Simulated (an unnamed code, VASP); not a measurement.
## Two plane-wave programs on Bi

The input POSCAR:

```
Bi
1.0
    4.7461921201      0.0000000000      0.0000000000
   -2.3730960601      4.1103229473      0.0000000000
    0.0000000000      0.0000000000      5.3847138384
Bi
3
Direct
    0.2254000000      0.0000000000      0.3333333333
    0.0000000000      0.2254000000      0.6666666667
    0.7746000000      0.7746000000      0.0000000000
```

File INCAR.step1:

```
SYSTEM = Bi
PREC = Accurate
ENCUT = 600
ISMEAR = 0
SIGMA = 0.1
LREAL = .False.
LASPH = .True.
NELM = 100
GGA = PE
ALGO = Normal
EDIFF = 1E-4
LWAVE = .True.
LCHARG = .False.
```

The input INCAR.step2:

```
SYSTEM = Bi
PREC = Accurate
ENCUT = 600
EDIFF = 1E-6
ISMEAR = 0
SIGMA = 0.1
LREAL = .False.
LASPH = .True.
NELM = 100
ALGO = Normal
ISIF = 3
LWAVE = .False.
LCHARG = .False.
METAGGA = R2SCAN
LMIXTAU = .True.
IBRION = 2
NSW = 90
EDIFFG = -0.04
ISTART = 1
```

Contents of KPOINTS:

```
Automatic mesh
0
Gamma
  6 6 4
  0 0 0
```

Input for the unnamed code:

```yaml
crystal:
  lattice:
    - [4.7461921201, 0.0, 0.0]
    - [-2.3730960601, 4.1103229473, 0.0]
    - [0.0, 0.0, 5.3847138384]
  atoms:
    - { symbol: Bi, position: [0.2254, 0.0, 0.3333333333] }
    - { symbol: Bi, position: [0.0, 0.2254, 0.6666666667] }
    - { symbol: Bi, position: [0.7746, 0.7746, 0.0] }
basis:
  ecutwfc: 500
kpoints:
  mp_grid: { grid: [6, 6, 4] }
hamiltonian:
  xc: r2scan
scf:
  occupations: { method: gaussian, width: 0.1 }
  lower_state_search: "off"
output:
  forces: true
  stress: true
  eigenvalues: true
relax:
  adjacent_minimum: "off"
  f_tol: 0.04
  max_steps: 70
  cell: { stress_tol: 0.4 }
```

Alike in both runs: task relaxation of cell and atoms; functional r2SCAN; k mesh 6 × 6 × 4; occupations gaussian, width 0.1 eV; no spin polarisation.

|  | VASP | unnamed code |
| --- | --- | --- |
| version | VASP 6.6.1 | unnamed code |
| potentials or method | VASP PAW PBE potentials, release 64 (Bi_d) | scalar-relativistic, plane waves, PAW |
| plane-wave cutoff (eV) | 600 | 500 |
| valence electrons in the cell | 45 | 45 |

|  | VASP | unnamed code | unnamed code less VASP |
| --- | --- | --- | --- |
| gap on the k mesh at the Fermi level, each at its own relaxed structure (eV) | none | none | - |
| relaxed volume (Å³/atom) | 34.41 | 34.43 | +0.025 |
| relaxed length of the cell vector where the two differ most in proportion (Å) | 5.698 | 5.620 | -0.0784 |

VASP's potentials were made for PBE, not for r2SCAN. A gap of «none» marks a metal or a gap that the smearing closes.

Spin-orbit coupling is off throughout.
